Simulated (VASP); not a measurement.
# Si (Fd-3m) in VASP: single point with LDA

Aim: the single point of Si with LDA.

Program: VASP 6.6.1. These are calculated values, not measurements. Logs are shortened: lines on timing, memory, paths and dates and some standing lists are left out, and cuts for length are marked.

## 1. The cell of the first run

Symmetry: Fd-3m, No. 227, cubic system. The conventional cell has a = 5.402 Å, b = 5.402 Å, c = 5.402 Å, α = 90.00°, β = 90.00°, γ = 90.00°. Within 3.1 Å of Si (site symmetry -43m) lie 4 Si at 2.34 Å.

## 2. Single point, LDA

Contents of INCAR:

```
ALGO = Normal
EDIFF = 1E-6
ENCUT = 500
GGA = CA
GGA_COMPAT = False
ISIF = 2
ISMEAR = 0
LASPH = True
LCHARG = True
LELF = True
LREAL = False
LVHAR = True
LWAVE = False
NBANDS = 11
NELM = 120
PREC = Accurate
SIGMA = 0.01
```

Contents of KPOINTS:

```
k-points
0
Gamma
  10 10 10
```

Contents of POSCAR:

```
Si
1.0
    0.0000000000      2.7009778478      2.7009778478
    2.7009778478      0.0000000000      2.7009778478
    2.7009778478      2.7009778478      0.0000000000
Si
2
Direct
    0.0000000000      0.0000000000      0.0000000000
    0.2500000000      0.2500000000      0.2500000000
```

Potentials or basis: VASP PAW LDA potentials, release 64 (Si).

The run is started by

```
$ cat potpaw_LDA.64/Si/POTCAR > POTCAR
$ mpirun -np 1 vasp_std > vasp.out
```

OUTCAR:

```text
EDIFF = 1E-6
   ENCUT = 500
   GGA = CA
   ISIF = 2
   ISMEAR = 0
   LASPH = True
   LREAL = False
   NELM = 120
   PREC = Accurate

 ion  position               nearest neighbor table
   1  0.000  0.000  0.000-   2 2.34   2 2.34   2 2.34   2 2.34
   2  0.250  0.250  0.250-   1 2.34   1 2.34   1 2.34   1 2.34

  LATTYP: Found a face centered cubic cell.
 ALAT       =     5.4019556956

  Lattice vectors:

 A1 = (   0.0000000000,   2.7009778478,   2.7009778478)
 A2 = (   2.7009778478,   0.0000000000,   2.7009778478)
 A3 = (   2.7009778478,   2.7009778478,   0.0000000000)

Analysis of symmetry for initial positions (statically):
=====================================================================
 Subroutine PRICEL returns:
 Original cell was already a primitive cell.

 Routine SETGRP: Setting up the symmetry group for a
 face centered cubic supercell.

 Subroutine GETGRP returns: Found 48 space group operations
 (whereof 24 operations were pure point group operations)
 out of a pool of 48 trial point group operations.

The static configuration has the point symmetry T_d .
 The point group associated with its full space group is O_h .

Analysis of symmetry for dynamics (positions and initial velocities):
=====================================================================
 Subroutine PRICEL returns:
 Original cell was already a primitive cell.

 Routine SETGRP: Setting up the symmetry group for a
 face centered cubic supercell.

 Subroutine GETGRP returns: Found 48 space group operations
 (whereof 24 operations were pure point group operations)
 out of a pool of 48 trial point group operations.

The dynamic configuration has the point symmetry T_d .
 The point group associated with its full space group is O_h .

 Subroutine INISYM returns: Found 48 space group operations
 (whereof 24 operations are pure point group operations),
 and found     1 'primitive' translations

----------------------------------------------------------------------------------------

                                     Primitive cell

  volume of cell :      39.4088

  direct lattice vectors                    reciprocal lattice vectors
     0.000000000  2.700977848  2.700977848    -0.185118142  0.185118142  0.185118142
     2.700977848  0.000000000  2.700977848     0.185118142 -0.185118142  0.185118142
     2.700977848  2.700977848  0.000000000     0.185118142  0.185118142 -0.185118142

  length of vectors
     3.819759504  3.819759504  3.819759504     0.320634027  0.320634027  0.320634027

  position of ions in fractional coordinates (direct lattice)
     0.000000000  0.000000000  0.000000000
     0.250000000  0.250000000  0.250000000

  ion indices of the primitive-cell ions
   primitive index   ion index
                 1           1
                 2           2

----------------------------------------------------------------------------------------

 KPOINTS: k-points

Automatic generation of k-mesh.
 Grid dimensions read from file:
 generate k-points for:   10   10   10

 Generating k-lattice:

  Cartesian coordinates                     Fractional coordinates (reciprocal lattice)
    -0.018511814  0.018511814  0.018511814     0.100000000  0.000000000  0.000000000
     0.018511814 -0.018511814  0.018511814     0.000000000  0.100000000  0.000000000
     0.018511814  0.018511814 -0.018511814     0.000000000  0.000000000  0.100000000

  Length of vectors
     0.032063403  0.032063403  0.032063403

  Shift w.r.t. Gamma in fractional coordinates (k-lattice)
     0.000000000  0.000000000  0.000000000

 Subroutine IBZKPT returns following result:
 ===========================================

 Found     47 irreducible k-points:

 Following reciprocal coordinates:
            Coordinates               Weight
  0.000000  0.000000  0.000000      1.000000
  0.100000  0.000000  0.000000      8.000000
  0.200000  0.000000  0.000000      8.000000
  0.300000  0.000000  0.000000      8.000000
  0.400000  0.000000  0.000000      8.000000
  0.500000  0.000000  0.000000      4.000000
[... 16 lines left out ...]
  0.300000  0.300000  0.000000      6.000000
  0.400000  0.300000  0.000000     24.000000
 [... further k-points ...]
   k-points           NKPTS =     47   k-points in BZ     NKDIM =     47   number of bands    NBANDS=     11
   number of dos      NEDOS =    301   number of ions     NIONS =      2
   total plane-waves  NPLWV =  21952
   dimension x,y,z NGX =    28 NGY =   28 NGZ =   28
   dimension x,y,z NGXF=    56 NGYF=   56 NGZF=   56
   ions per type =               2
   NGX,Y,Z   is equivalent  to a cutoff of  12.19, 12.19, 12.19 a.u.
   NGXF,Y,Z  is equivalent  to a cutoff of  24.37, 24.37, 24.37 a.u.
 SYSTEM =  unknown system
   PREC   = accura    normal or accurate (medium, high low for compatibility)
   ISTART =      0    job   : 0-new  1-cont  2-samecut
   ICHARG =      2    charge: 1-file 2-atom 10-const
   ISPIN  =      1    spin polarized calculation?
   LNONCOLLINEAR =      F non collinear calculations
   LSORBIT =      F    spin-orbit coupling
   LASPH  =      T    aspherical Exc in radial PAW
   ENCUT  =  500.0 eV  36.75 Ry    6.06 a.u.   6.96  6.96  6.96*2*pi/ulx,y,z
   NELM   =    120;   NELMIN=  2; NELMDL= -5     # of ELM steps
   EDIFF  = 0.1E-05   stopping-criterion for ELM
   LREAL  =      F    real-space projection
   EDIFFG = 0.1E-04   stopping-criterion for IOM
   NSW    =      0    number of steps for IOM
   IBRION =     -1    ionic relax: 0-MD 1-quasi-New 2-CG
   NFREE  =      0    steps in history (QN), initial steepest desc. (CG)
   ISIF   =      2    stress and relaxation
   ISYM   =      2    0-nonsym 1-usesym 2-fastsym
   POTIM  = 0.5000    time-step for ionic-motion
   TEBEG  =    0.0;   TEEND  =   0.0 temperature during run
   PSTRESS=    0.0 pullay stress
   NELECT =       8.0000    total number of electrons
   NUPDOWN=      -1.0000    fix difference up-down
   EMIN   =  10.00;   EMAX   =-10.00  energy-range for DOS
   EFERMI =   0.00;   METHOD = LEGACY
   ISMEAR =     0;   SIGMA  =   0.01  broadening in eV -4-tet -1-fermi 0-gaus
   EFERMI_NEDOS =   21; number of points for ismear=-14 and -15
   IALGO  =     38    algorithm
   IMIX   =      4    mixing-type and parameters
     AMIX     =   0.40;   BMIX     =  1.00
     AMIX_MAG =   1.60;   BMIX_MAG =  1.00
  volume/ion in A,a.u.               =      19.70       132.97
  Fermi-wavevector in a.u.,A,eV,Ry     =   0.962145  1.818190 12.595223  0.925723
  Thomas-Fermi vector in A             =   2.091578
   LORBIT       =      0    0 simple, 1 ext, 2 COOP (PROOUT), +10 PAW based schemes
   GGA     = CA    functional components
   LHFCALC =     F    Hartree Fock is set to
   AEXX    =    0.0000 exact exchange contribution
   IVDW    =     0    specifies the selected vdW correction
   LEPSILON=     F    determine dielectric tensor
   LRPA    =     F    only Hartree local field effects (RPA)
 non-spin polarized calculation
 Gauss-broadening in eV      SIGMA  =   0.01
  energy-cutoff  :      500.00
  volume of cell :       39.41
 maximum number of plane-waves:      1012
   NGX = 13   NGY = 13   NGZ = 13

 number of electron       8.0000001 magnetization

 Free energy of the ion-electron system (eV)
  ---------------------------------------------------
  ext. energy  EPLUGINS =         0.00000000
  ---------------------------------------------------
  free energy    TOTEN  =       -11.91904445 eV

  energy without entropy =      -11.91904445  energy(sigma->0) =      -11.91904445

 E-fermi :   6.0024     XC(G=0):  -9.6656

 val. band max:        5.9334796916   @ k =   0.0000   0.0000   0.0000
 cond. band min:       6.3859853285   @ k =   0.4000   0.4000   0.0000
 fundamental gap:      0.4525056369
 Fermi energy:         6.0023693401

 k-point     1 :       0.0000    0.0000    0.0000
  band No.  band energies     occupation
      1      -6.1331      2.00000
      2       5.9335      2.00000
      3       5.9335      2.00000
      4       5.9335      2.00000
      5       8.4643      0.00000
      6       8.4643      0.00000
      7       8.4643      0.00000
      8       9.3257      0.00000
      9      13.6694      0.00000
     10      13.6694      0.00000
     11      13.6788      0.00000

 k-point     2 :       0.1000    0.0000    0.0000
  band No.  band energies     occupation
      1      -6.0004      2.00000
      2       4.7746      2.00000
      3       5.7312      2.00000
      4       5.7312      2.00000
      5       8.4757      0.00000
      6       8.7612      0.00000
      7       8.7612      0.00000
      8      10.2386      0.00000
      9      13.2906      0.00000
     10      13.2906      0.00000
     11      14.2359      0.00000

 k-point     3 :       0.2000    0.0000    0.0000
  band No.  band energies     occupation
      1      -5.6082      2.00000
      2       2.8908      2.00000
      3       5.3458      2.00000
      4       5.3458      2.00000
      5       8.1127      0.00000
      6       9.2714      0.00000
      7       9.2714      0.00000
      8      11.9805      0.00000
      9      12.9574      0.00000
     10      12.9574      0.00000
     11      14.9142      0.00000
[... 267 lines left out ...]
 k-point    23 :       0.3000    0.3000    0.0000
  band No.  band energies     occupation
      1      -4.5622      2.00000
      2       1.5067      2.00000
      3       3.6681      2.00000
      4       3.6681      2.00000
      5       6.6828      0.00000
      6       8.2299      0.00000
      7      12.5834      0.00000
      8      12.5834      0.00000
      9      15.0833      0.00000
     10      15.4236      0.00000
     11      18.2751      0.00000

 k-point    24 :       0.4000    0.3000    0.0000
  band No.  band energies     occupation
      1      -3.9401      2.00000
      2       0.4912      2.00000
      3       3.0192      2.00000
      4       3.4615      2.00000
      5       6.8709      0.00000
      6       8.0652      0.00000
      7      12.8832      0.00000
      8      12.9985      0.00000
      9      16.4391      0.00000
     10      16.7242      0.00000
     11      18.0319      0.00000

 [... further k-points ...]

------------------------ aborting loop because EDIFF is reached ----------------------------------------

  FORCE on cell =-STRESS in cart. coord.  units (eV):
  Direction    XX          YY          ZZ          XY          YZ          ZX
  --------------------------------------------------------------------------------------
  -------------------------------------------------------------------------------------
  Total        0.0114640      0.0114640      0.0114640      0.0000000     -0.0000000      0.0000000
  in kB        0.4660729      0.4660729      0.4660729      0.0000000     -0.0000000      0.0000000
  external PRESSURE =       0.4660729 kB  Pullay stress =       0.0000000 kB

 VOLUME and BASIS-vectors are now :
 -----------------------------------------------------------------------------
  energy-cutoff  :      500.00
  volume of cell :       39.41
      direct lattice vectors                 reciprocal lattice vectors
     0.000000000  2.700977848  2.700977848    -0.185118142  0.185118142  0.185118142
     2.700977848  0.000000000  2.700977848     0.185118142 -0.185118142  0.185118142
     2.700977848  2.700977848  0.000000000     0.185118142  0.185118142 -0.185118142

 POSITION                                       TOTAL-FORCE (eV/Angst)
 -----------------------------------------------------------------------------------
      0.00000      0.00000      0.00000        -0.000000     -0.000000     -0.000000
      1.35049      1.35049      1.35049         0.000000      0.000000      0.000000
 -----------------------------------------------------------------------------------
    total drift:                                0.000000      0.000000     -0.000000

  FREE ENERGIE OF THE ION-ELECTRON SYSTEM (eV)
  ---------------------------------------------------
  free  energy   TOTEN  =       -11.9190444543 eV

  energy  without entropy=      -11.9190444543  energy(sigma->0) =      -11.91904445
```

It took 8 s on 1 thread of Intel Xeon (Emerald Rapids), shared host; peak memory 0.14 GiB.

Results:

- Free energy: -11.9190 eV
- Pressure: 0.0 GPa
- Band gap on the k mesh: 0.45 eV (least direct gap 2.53 eV)

Levels at points of the mesh, in eV from the valence-band top:
| k point | band 2 | band 3 | band 4 | band 5 | band 6 | band 7 |
| --- | --- | --- | --- | --- | --- | --- |
| (0.00, 0.00, 0.00) | 0.00 | 0.00 | 0.00 | 2.53 | 2.53 | 2.53 |
| (0.50, 0.00, 0.00) | -7.07 | -1.21 | -1.21 | 1.49 | 3.29 | 3.29 |
| (0.50, 0.50, 0.00) | -7.87 | -2.89 | -2.89 | 0.57 | 0.57 | 10.11 |
